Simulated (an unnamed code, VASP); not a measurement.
BeAl3 in VASP and in the unnamed code

INCAR

```
SYSTEM = BeAl3
ALGO = Fast
EDIFF = 1E-6
EDIFFG = -0.04
ENCUT = 600
GGA = PE
IBRION = 2
ISIF = 3
ISMEAR = 0
LASPH = .TRUE.
LCHARG = .FALSE.
LREAL = .FALSE.
LWAVE = .FALSE.
NELM = 100
NSW = 90
PREC = Accurate
SIGMA = 0.1
```

The input KPOINTS:

```
k-points
0
G
  6 2 4
  0 0 0
```

Contents of POSCAR:

```
BeAl3
1.0
    2.8112323734      0.0000000000      0.0000000000
    0.0000000000      8.2167248470      0.0000000000
    0.0000000000      0.0000000000      5.1675846577
Be Al
2 6
Direct
    0.0000000000      0.5000000000      0.7043546731
    0.5000000000      0.5000000000      0.0414365176
    0.5000000000      0.3125748187      0.4446747828
    0.0000000000      0.2599564902      0.9737861347
    0.5000000000      0.0000000000      0.7748786936
    0.0000000000      0.0000000000      0.3144196525
    0.5000000000      0.6874251813      0.4446747828
    0.0000000000      0.7400435098      0.9737861347
```

Input for the unnamed code:

```yaml
crystal:
  lattice:
    - [2.8112323734, 0.0, 0.0]
    - [0.0, 8.216724847, 0.0]
    - [0.0, 0.0, 5.1675846577]
  atoms:
    - { symbol: Be, position: [0.0, 0.5, 0.7043546731] }
    - { symbol: Be, position: [0.5, 0.5, 0.0414365176] }
    - { symbol: Al, position: [0.5, 0.3125748187, 0.4446747828] }
    - { symbol: Al, position: [0.0, 0.2599564902, 0.9737861347] }
    - { symbol: Al, position: [0.5, 0.0, 0.7748786936] }
    - { symbol: Al, position: [0.0, 0.0, 0.3144196525] }
    - { symbol: Al, position: [0.5, 0.6874251813, 0.4446747828] }
    - { symbol: Al, position: [0.0, 0.7400435098, 0.9737861347] }
basis:
  ecutwfc: 420
kpoints:
  mp_grid: { grid: [6, 2, 4] }
hamiltonian:
  xc: pbe
scf:
  occupations: { method: gaussian, width: 0.1 }
  lower_state_search: "off"
output:
  forces: true
  stress: true
  eigenvalues: true
relax:
  adjacent_minimum: "off"
  f_tol: 0.04
  max_steps: 70
  cell: { stress_tol: 0.4 }
```

Change from the starting cell: the structure that the rattled cell fell into.

Alike in both runs: task relaxation of cell and atoms; functional PBE; k mesh 6 × 2 × 4; occupations gaussian, width 0.1 eV; no spin polarisation.

|  | VASP | unnamed code |
| --- | --- | --- |
| version | VASP 6.6.1 | unnamed code |
| potentials or method | VASP PAW PBE potentials, release 64 (Be, Al) | scalar-relativistic, plane waves, PAW |
| plane-wave cutoff (eV) | 600 | 420 |
| valence electrons in the cell | 22 | 22 |

```tsv
	VASP	unnamed code	unnamed code less VASP
gap on the k mesh at the Fermi level, each at its own relaxed structure (eV)	none	none	-
relaxed volume (Å³/atom)	14.88	14.88	0.000
relaxed length of the cell vector where the two differ most in proportion (Å)	2.800	2.806	+0.0054
```

A gap of «none» marks a metal or a gap that the smearing closes.

The k mesh is coarse, so the values compare programs but aren't converged.

Run times:

|  | VASP | unnamed code |
| --- | --- | --- |
| wall time | not given | 48 s |
| run on | 1 core | 1 thread |
| processor | virtual AMD Turin | Arm Neoverse N1 |
| launch command | `mpirun -np 1 vasp_std > vasp.out` | `dft run input.yaml --threads 1 --pin off --max-ram 2048MiB --backend cpu --events-out ev --progress --plain --runs-dir out` |

Each time is that of a single run on a shared host, so it is rough. The unnamed code's time covers its whole relaxation, of 5 steps. The unnamed code was a development build.
